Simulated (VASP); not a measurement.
# HC20 in VASP: a series of runs, part 2 of 3

VASP 6.6.1. Earlier steps stand in the parts before.

### Step 4. Single point, LDA

The input, INCAR:

```
SYSTEM = HC20
  ALGO = Normal
  DIPOL = 0.5 0.5 0.289
  EDIFF = 1E-7
  ENCUT = 520
  GGA = CA
  IDIPOL = 3
  ISIF = 2
  ISMEAR = 0
  LASPH = .TRUE.
  LCHARG = .TRUE.
  LDIPOL = .TRUE.
  LELF = .TRUE.
  LREAL = Auto
  LUSENCCL = .FALSE.
  LVACPOTAV = .TRUE.
  LVHAR = .TRUE.
  LWAVE = .FALSE.
  NBANDS = 108
  NELM = 100
  PREC = Accurate
  SIGMA = 0.05
```

The input, KPOINTS:

```
k-points
0
G
  4 4 1
  0 0 0
```

The input, POSCAR:

```
HC20
1.0
    7.2015518731      0.0000000000      0.0000000000
   -3.3194130427      7.7907812636      0.0000000000
    0.0000000000      0.0000000000     22.7916832250
C H
40 2
Direct
    0.2501129010      0.1667043003      0.1755026147
    0.2501129010      0.6667043003      0.1755026147
    0.7501129009      0.1667043003      0.1755026147
    0.7501129009      0.6667043003      0.1755026147
    0.2498870990      0.3332956997      0.1755026147
    0.2498870990      0.8332956997      0.1755026147
    0.7498870990      0.3332956997      0.1755026147
    0.7498870990      0.8332956997      0.1755026147
    0.2501129010      0.4167043003      0.2291325538
    0.2501129010      0.9167043003      0.2291325538
    0.7501129009      0.4167043003      0.2291325538
    0.7501129009      0.9167043003      0.2291325538
    0.2498870990      0.0832956997      0.2291325538
    0.2498870991      0.5832956997      0.2291325538
    0.7498870990      0.0832956997      0.2291325538
    0.7498870990      0.5832956997      0.2291325538
    0.2500458055      0.1676520614      0.2827258575
    0.2500458055      0.6676520614      0.2827258575
    0.7500458055      0.1676520614      0.2827258575
    0.7500458055      0.6676520614      0.2827258575
    0.2499541945      0.3323479386      0.2827258575
    0.2499541945      0.8323479386      0.2827258575
    0.7499541945      0.3323479386      0.2827258575
    0.7499541945      0.8323479386      0.2827258575
    0.2500622594      0.4183368654      0.3365410697
    0.2500622594      0.9183368654      0.3365410697
    0.7500622594      0.4183368654      0.3365410697
    0.7500622594      0.9183368654      0.3365410697
    0.2499377406      0.0816631346      0.3365410697
    0.2499377406      0.5816631346      0.3365410697
    0.7499377406      0.0816631346      0.3365410697
    0.7499377406      0.5816631346      0.3365410697
    0.2501903787      0.1771682769      0.3857408485
    0.2501903787      0.6771682769      0.3857408485
    0.7501903787      0.1771682769      0.3857408485
    0.7501903787      0.6771682769      0.3857408485
    0.2498096213      0.3228317231      0.3857408485
    0.2498096213      0.8228317231      0.3857408485
    0.7498096213      0.3228317231      0.3857408485
    0.7498096213      0.8228317231      0.3857408485
    0.9998096213      0.2785497518      0.4335653110
    0.9998096213      0.3671136943      0.4335653110
```

Potentials or basis: VASP PAW LDA potentials, release 64 (C, H).

Run with:

```bash
$ cat potpaw_LDA.64/C/POTCAR potpaw_LDA.64/H/POTCAR > POTCAR
$ mpirun -np 1 vasp_std > vasp.out
```

OUTCAR:

```text
SYSTEM = HC20
   EDIFF = 1E-7
   ENCUT = 520
   GGA = CA
   ISIF = 2
   ISMEAR = 0
   LASPH = .TRUE.
   LREAL = Auto
   NELM = 100
   PREC = Accurate

 ion  position               nearest neighbor table
   1  0.250  0.167  0.176-   5 1.41  13 1.41
   2  0.250  0.667  0.176-   6 1.41  14 1.41
   3  0.750  0.167  0.176-   7 1.41  15 1.41
   4  0.750  0.667  0.176-   8 1.41  16 1.41
   5  0.250  0.333  0.176-   1 1.41   9 1.41
   6  0.250  0.833  0.176-   2 1.41  10 1.41
   7  0.750  0.333  0.176-   3 1.41  11 1.41
   8  0.750  0.833  0.176-   4 1.41  12 1.41
   9  0.250  0.417  0.229-  14 1.41   5 1.41  21 1.41
  10  0.250  0.917  0.229-  13 1.41   6 1.41  22 1.41
  11  0.750  0.417  0.229-  16 1.41   7 1.41  23 1.41
  12  0.750  0.917  0.229-  15 1.41   8 1.41  24 1.41
  13  0.250  0.083  0.229-  10 1.41   1 1.41  17 1.41
  14  0.250  0.583  0.229-   9 1.41   2 1.41  18 1.41
[... 16 lines left out ...]
  31  0.750  0.082  0.337-  35 1.38  28 1.38  19 1.43
  32  0.750  0.582  0.337-  36 1.38  27 1.38  20 1.43
  33  0.250  0.177  0.386-  37 1.23  29 1.38
  34  0.250  0.677  0.386-  38 1.23  30 1.38
  35  0.750  0.177  0.386-  39 1.23  31 1.38
  36  0.750  0.677  0.386-  40 1.23  32 1.38
  37  0.250  0.323  0.386-  33 1.23  25 1.38
  38  0.250  0.823  0.386-  34 1.23  26 1.38
  39  0.750  0.323  0.386-  35 1.23  27 1.38
  40  0.750  0.823  0.386-  36 1.23  28 1.38
  41  1.000  0.279  0.434-  42 0.75
  42  1.000  0.367  0.434-  41 0.75

  LATTYP: Found a simple monoclinic cell.
 ALAT       =     7.2015518731
 B/A-ratio  =     3.1648294182
 C/A-ratio  =     1.1759212235
 COS(beta)  =    -0.3919737412

  Lattice vectors:

 A1 = (   7.2015518731,   0.0000000000,   0.0000000000)
 A2 = (   0.0000000000,   0.0000000000, -22.7916832250)
 A3 = (  -3.3194130427,   7.7907812636,   0.0000000000)

[... 215 lines left out ...]
   LORBIT       =      0    0 simple, 1 ext, 2 COOP (PROOUT), +10 PAW based schemes
   GGA     = CA    functional components
   LHFCALC =     F    Hartree Fock is set to
   AEXX    =    0.0000 exact exchange contribution
   IVDW    =     0    specifies the selected vdW correction
   LEPSILON=     F    determine dielectric tensor
   LRPA    =     F    only Hartree local field effects (RPA)
 non-spin polarized calculation
 Gauss-broadening in eV      SIGMA  =   0.05
  energy-cutoff  :      520.00
  volume of cell :     1278.74
 maximum number of plane-waves:     34461
 NGX is ok and might be reduce to    54

 dipolmoment           0.000000      0.000000      0.209847 electrons x Angstroem

 number of electron     162.0000011 magnetization

 dipolmoment           0.000000      0.000000     -0.316957 electrons x Angstroem

 Free energy of the ion-electron system (eV)
  ---------------------------------------------------
  ext. energy  EPLUGINS =         0.00000000
  ---------------------------------------------------
  free energy    TOTEN  =      -368.78667368 eV

  energy without entropy =     -368.77356551  energy(sigma->0) =     -368.78011959

 E-fermi :  -3.3184     XC(G=0):  -3.7622

 val. band max:       -3.3272304309   @ k =   0.0000   0.0000   0.0000
 cond. band min:      -3.3066540884   @ k =  -0.2500   0.2500   0.0000
 fundamental gap:      0.0205763426
 Fermi energy:        -3.3184300607

 k-point     1 :       0.0000    0.0000    0.0000
  band No.  band energies     occupation
      1     -22.0946      2.00000
      2     -21.7629      2.00000
      3     -20.7119      2.00000
      4     -20.5589      2.00000
      5     -20.4247      2.00000
      6     -20.2742      2.00000
[... 949 lines left out ...]
     92      -0.4260      0.00000
     93      -0.3880      0.00000
 [bands above 93 left out]

------------------------ aborting loop because EDIFF is reached ----------------------------------------

  FORCE on cell =-STRESS in cart. coord.  units (eV):
  Direction    XX          YY          ZZ          XY          YZ          ZX
  --------------------------------------------------------------------------------------
  -------------------------------------------------------------------------------------
  Total        2.6233608     -3.5070165     -7.5431626      1.5094840      0.8821962      1.5393626
  in kB        3.2868895     -4.3940489     -9.4510606      1.8912790      1.1053307      1.9287148
  external PRESSURE =      -3.5194066 kB  Pullay stress =       0.0000000 kB

 VOLUME and BASIS-vectors are now :
 -----------------------------------------------------------------------------
  energy-cutoff  :      520.00
  volume of cell :     1278.74
      direct lattice vectors                 reciprocal lattice vectors
     7.201551873  0.000000000  0.000000000     0.138858960  0.059163545 -0.000000000
    -3.319413043  7.790781264  0.000000000     0.000000000  0.128356832  0.000000000
     0.000000000  0.000000000 22.791683225     0.000000000 -0.000000000  0.043875654

 POSITION                                       TOTAL-FORCE (eV/Angst)
 -----------------------------------------------------------------------------------
      1.24784      1.29876      4.00000        -2.632662      6.310625      1.117198
     -0.41187      5.19415      4.00000        -2.736772      6.277704      1.144467
      4.84862      1.29876      4.00000        -2.682116      6.275827      1.093418
      3.18891      5.19415      4.00000        -2.673694      6.274859      1.124807
      0.69323      2.59663      4.00000         2.611016     -6.318855      1.136370
     -0.96648      6.49202      4.00000         2.752132     -6.254821      1.117227
[... 34 lines left out ...]
      6.27556      2.17012      9.88168         1.089665     -0.004973      0.643651
      5.98158      2.86010      9.88168         0.530946      1.046748      0.735192
 -----------------------------------------------------------------------------------
    total drift:                                0.000051      0.000183     -0.043760

  FREE ENERGIE OF THE ION-ELECTRON SYSTEM (eV)
  ---------------------------------------------------
  free  energy   TOTEN  =      -368.7866736750 eV

  energy  without entropy=     -368.7735655092  energy(sigma->0) =     -368.78011959

 vacuum level on the upper side and lower side of the slab         2.332         3.354
```

stdout:

```text
Offloading initialized ...    1 GPUs detected
 POSCAR found type information on POSCAR C H
 POSCAR found :  2 types and      42 ions
 scaLAPACK will be used selectively (only on CPU)
 LDA part: xc-table for (Slater(with rela. corr.)+CA(PZ))
 , standard interpolation
 POSCAR, INCAR and KPOINTS ok, starting setup
 FFT: planning ... GRIDC
 FFT: planning ... GRID_SOFT
 FFT: planning ... GRID
 WAVECAR not read
 entering main loop
 -----------------------------------------------------------------------------
|                                                                             |
|           W    W    AA    RRRRR   N    N  II  N    N   GGGG   !!!           |
|           W    W   A  A   R    R  NN   N  II  NN   N  G    G  !!!           |
|           W    W  A    A  R    R  N N  N  II  N N  N  G       !!!           |
|           W WW W  AAAAAA  RRRRR   N  N N  II  N  N N  G  GGG   !            |
|           WW  WW  A    A  R   R   N   NN  II  N   NN  G    G                |
|           W    W  A    A  R    R  N    N  II  N    N   GGGG   !!!           |
|                                                                             |
|     Did not find any points to average over, which means that no vacuum     |
|     field-free region was found. Please increase the size of  your cell     |
|     in the dimension of the dipole correction to obtain accurate            |
|     workfunction values.                                                    |
|                                                                             |
 -----------------------------------------------------------------------------
```

It took 5.4 min on 1 × NVIDIA H100 80GB with 1 thread of AMD EPYC 7R13 (Zen 3), shared host; peak memory 2.3 GiB.

What came out:

| Quantity | Value |
| --- | --- |
| Free energy | -368.7867 eV |
| Largest force | 6.943 eV/Å |
| Band gap on the k mesh | 0.02 eV (least direct gap 0.05 eV) |

Forces in eV/Å, atoms in the order of the input:
```
C   -2.633  6.311  1.117
C   -2.737  6.278  1.144
C   -2.682  6.276  1.093
C   -2.674  6.275  1.125
C    2.611 -6.319  1.136
C    2.752 -6.255  1.117
C    2.679 -6.280  1.084
C    2.668 -6.280  1.132
C   -0.135  0.384 -1.211
C   -0.182  0.380 -1.209
C   -0.146  0.384 -1.147
C   -0.181  0.380 -1.220
C    0.123 -0.370 -1.183
C    0.177 -0.386 -1.198
C    0.180 -0.365 -1.158
C    0.155 -0.397 -1.214
C    0.000 -0.114 -0.059
C   -0.019 -0.012 -0.014
C    0.036  0.114 -0.094
C    0.011 -0.025  0.041
C    0.000  0.059  0.024
C   -0.012 -0.016  0.019
C    0.122 -0.050 -0.100
C   -0.012  0.026  0.050
C    0.010  0.027 -0.064
C    0.007  0.030  0.024
C   -0.003 -0.058  0.149
C   -0.023 -0.094  0.004
C    0.053  0.264 -0.037
C    0.063 -0.056  0.004
C   -0.011  0.066  0.140
C   -0.068  0.025  0.012
C    0.296 -0.742  0.199
C    0.052 -0.194  0.134
C   -0.720 -1.003 -0.600
C    0.094 -0.219  0.057
C   -0.052  0.293 -0.119
C   -0.110  0.159  0.023
C   -1.228  0.234 -0.632
C   -0.084  0.227  0.053
H    1.090 -0.005  0.644
H    0.531  1.047  0.735
```

(Continued in part 3 of 3.)
